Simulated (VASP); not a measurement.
# Bi2H3 (R-3m) in VASP: further runs, part 2 of 2

VASP 6.6.1. Earlier steps stand in the parts before.

### Step 4. Single point, PBE

This run uses another cell than the first one, of 16.06 Å³/atom.

The input, INCAR:

```
PREC = Accurate
ENCUT = 520
EDIFF = 1E-6
ISMEAR = 0
SIGMA = 0.1
LREAL = F
LASPH = T
NELM = 100
ALGO = Normal
ISIF = 2
LWAVE = F
LCHARG = F
GGA = PE
NBANDS = 24
```

The input, KPOINTS:

```
Automatic mesh
0
Gamma
  12 12 12
```

The input, POSCAR:

```
Bi2H3
1.0
    1.9195803969      1.1082702589      6.2926441172
   -1.9195803969      1.1082702589      6.2926441172
    0.0000000000     -2.2165405178      6.2926441172
Bi H
2 3
Direct
    0.4167765401      0.4167765401      0.4167765401
    0.5832234599      0.5832234599      0.5832234599
    0.0000000000      0.0000000000      0.0000000000
    0.2393040916      0.2393040916      0.2393040916
    0.7606959084      0.7606959084      0.7606959084
```

Potentials or basis: VASP PAW PBE potentials, release 64 (Bi_d, H).

Started as:

```console
$ cat potpaw_PBE.64/Bi_d/POTCAR potpaw_PBE.64/H/POTCAR > POTCAR
$ mpirun -np 1 vasp_std > vasp.out
```

OUTCAR:

```text
PREC = Accurate
   ENCUT = 520
   EDIFF = 1E-6
   ISMEAR = 0
   LREAL = F
   LASPH = T
   NELM = 100
   ISIF = 2
   GGA = PE

 ion  position               nearest neighbor table
   1  0.417  0.417  0.417-   5 2.23   5 2.23   5 2.23   2 3.14   2 3.85   2 3.85   2 3.85
   2  0.583  0.583  0.583-   4 2.23   4 2.23   4 2.23   1 3.14   1 3.85   1 3.85   1 3.85
   3  0.000  0.000  0.000-
   4  0.239  0.239  0.239-   2 2.23   2 2.23   2 2.23
   5  0.761  0.761  0.761-   1 2.23   1 2.23   1 2.23

  LATTYP: Found a trigonal (rhomboedric) cell.
 ALAT       =     6.6716131372
 COS(alpha) =     0.8344302864

  Lattice vectors:

 A1 = (   1.9195803969,   1.1082702589,   6.2926441172)
 A2 = (  -1.9195803969,   1.1082702589,   6.2926441172)
 A3 = (   0.0000000000,  -2.2165405178,   6.2926441172)

Analysis of symmetry for initial positions (statically):
=====================================================================
 Subroutine PRICEL returns:
 Original cell was already a primitive cell.
[... 174 lines left out ...]

  energy without entropy =      -14.88272649  energy(sigma->0) =      -14.88613609

 E-fermi :   5.9798     XC(G=0):  -9.7267

 val. band max:        5.9577998060   @ k =  -0.4167   0.2500   0.1667
 cond. band min:       5.9865398970   @ k =   0.1667   0.0833   0.0000
 fundamental gap:      0.0287400910
 Fermi energy:         5.9797722029

 k-point     1 :       0.0000    0.0000    0.0000
  band No.  band energies     occupation
      1     -17.2467      2.00000
      2     -17.1951      2.00000
      3     -17.1951      2.00000
      4     -17.1888      2.00000
      5     -17.1888      2.00000
      6     -17.1312      2.00000
[... 637 lines left out ...]
     23      13.7479      0.00000
     24      14.7632      0.00000

 [... further k-points ...]

------------------------ aborting loop because EDIFF is reached ----------------------------------------

  FORCE on cell =-STRESS in cart. coord.  units (eV):
  Direction    XX          YY          ZZ          XY          YZ          ZX
  --------------------------------------------------------------------------------------
  -------------------------------------------------------------------------------------
  Total       -0.0618408     -0.0618408     -0.0523271      0.0000000      0.0000000      0.0000000
  in kB       -1.2335287     -1.2335287     -1.0437603      0.0000000      0.0000000      0.0000000
  external PRESSURE =      -1.1702726 kB  Pullay stress =       0.0000000 kB

 VOLUME and BASIS-vectors are now :
 -----------------------------------------------------------------------------
  energy-cutoff  :      520.00
  volume of cell :       80.32
      direct lattice vectors                 reciprocal lattice vectors
     1.919580397  1.108270259  6.292644117     0.260473591  0.150384498  0.052971903
    -1.919580397  1.108270259  6.292644117    -0.260473591  0.150384498  0.052971903
     0.000000000 -2.216540518  6.292644117     0.000000000 -0.300768996  0.052971903

 POSITION                                       TOTAL-FORCE (eV/Angst)
 -----------------------------------------------------------------------------------
      0.00000      0.00000      7.86788         0.000000     -0.000000     -0.008204
      0.00000      0.00000     11.01005         0.000000      0.000000      0.008204
      0.00000      0.00000      0.00000        -0.000000      0.000000      0.000000
      0.00000      0.00000      4.51757         0.000000      0.000000     -0.002006
      0.00000      0.00000     14.36037         0.000000      0.000000      0.002006
 -----------------------------------------------------------------------------------
    total drift:                               -0.000000     -0.000000      0.000000

  FREE ENERGIE OF THE ION-ELECTRON SYSTEM (eV)
  ---------------------------------------------------
  free  energy   TOTEN  =       -14.8895456901 eV

  energy  without entropy=      -14.8827264930  energy(sigma->0) =      -14.88613609
```

stdout:

```text
POSCAR found type information on POSCAR BiH
 POSCAR found :  2 types and       5 ions
 scaLAPACK will be used
 LDA part: xc-table for (Slater+PW92), standard interpolation
 POSCAR, INCAR and KPOINTS ok, starting setup
 FFT: planning ... GRIDC
 FFT: planning ... GRID_SOFT
 FFT: planning ... GRID
 WAVECAR not read
 entering main loop
```

Wall time 19 min (1 thread of Intel Xeon Platinum 8175M at 2.50GHz (Skylake/Cascade Lake), shared host); peak memory 0.55 GiB.

What came out:

```
Free energy            : -14.8895 eV
Pressure               : -0.1 GPa
Largest force          : 0.008 eV/Å
Band gap on the k mesh : zero (an odd number of electrons rules out a gap without spin polarisation)
```

Forces on the atoms (eV/Å):
```
Bi   0.000  0.000 -0.008
Bi   0.000  0.000  0.008
H    0.000  0.000  0.000
H    0.000  0.000 -0.002
H    0.000  0.000  0.002
```

Caveat: spin-orbit coupling is left out, which moves the levels of the heavy elements; an odd number of electrons without spin polarisation forces a metal; a magnetic or distorted state may lie lower.

### Step 5. The runs side by side

```csv
cell,k mesh,gap on the mesh (eV),pressure (GPa),largest force (eV/Å)
"a = 6.642 Å, angles 33.6°, 5 atoms, atomic positions A",6 × 6 × 6,none,0.0,0.01
"a = 8.188 Å, angles 24.2°, 5 atoms, atomic positions B",6 × 6 × 6,none,1.7,0.52
"a = 6.672 Å, angles 33.4°, 5 atoms, atomic positions C",12 × 12 × 12,none,-0.1,0.01
```

Alike in all rows: task single point; level PBE; potentials or basis VASP PAW PBE potentials, release 64 (Bi_d, H); no spin polarisation; cutoff (eV) 520; smearing gaussian 0.1 eV.

Caveats: spin-orbit coupling is left out, which moves the levels of the heavy elements; an odd number of electrons without spin polarisation forces a metal; a magnetic or distorted state may lie lower; the stress differs along the axes, from -4 to 4 GPa (at least some runs).

Total energies depend on the potentials used, so only differences within one code and one set of settings carry meaning.

The gap in the log of VASP goes by the Fermi energy; the results here count the filled bands.